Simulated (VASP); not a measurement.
## Ga2SnO2: single point with PBE

The system is Ga2SnO2.

```xyz
5
Lattice="3.0863 0.0000 0.0000 -1.5431 2.6728 0.0000 0.0000 0.0000 9.2999" Properties=species:S:1:pos:R:3 pbc="T T T"
Ga    0.0000    0.0000    0.0428
Ga    1.5431    0.8909    2.9056
Sn    0.0000    1.7819    5.5027
O     1.5431    0.8909    8.5329
O     0.0000    1.7819    1.3368
```

```json
{"Program": "VASP 6.6.1", "Task": "single point", "Functional": "PBE", "Potentials or basis": "VASP PAW PBE potentials, release 64 (Ga_d, Sn_d, O)", "Cutoff": "520 eV", "k mesh": "12 × 12 × 4", "Occupations": "gaussian, width 0.1 eV", "Spin": "no spin polarisation", "Dipole correction": "no", "Further INCAR settings": "ALGO = Normal; EDIFF = 1e-07; NBANDS = 34"}
```

The pressure is 0.3 GPa and the largest force is 0.053 eV/Å. The band gap on the k mesh is zero (bands 26 and 27 overlap by 1.43 eV).

Forces on the atoms (eV/Å):
```
Ga   0.000  0.000 -0.001
Ga   0.000  0.000  0.031
Sn   0.000  0.000  0.004
O    0.000  0.000 -0.053
O    0.000  0.000  0.018
```

Stress tensor (GPa, compression positive):
```
0.37 0.00 0.00
0.00 0.37 0.00
0.00 0.00 0.17
```

Levels at points of the mesh, in eV from the Fermi level:
```tsv
k point	band 24	band 25	band 26	band 27	band 28	band 29
(0.00, 0.00, 0.00)	-3.05	-2.71	-1.64	2.48	3.30	7.75
(0.50, 0.00, 0.00)	-3.25	-3.07	-1.76	-0.54	2.67	3.44
(0.00, 0.00, 0.50)	-3.05	-3.05	-0.17	1.12	4.14	6.95
(0.50, 0.00, 0.50)	-3.40	-3.08	-1.52	-0.56	2.26	3.90
```

Wall time 5.4 min on 1 thread of Intel Xeon 8259CL, on a shared host, peak memory 0.3 GiB.

Caveat: spin-orbit coupling is left out, which moves the levels of the heavy elements.
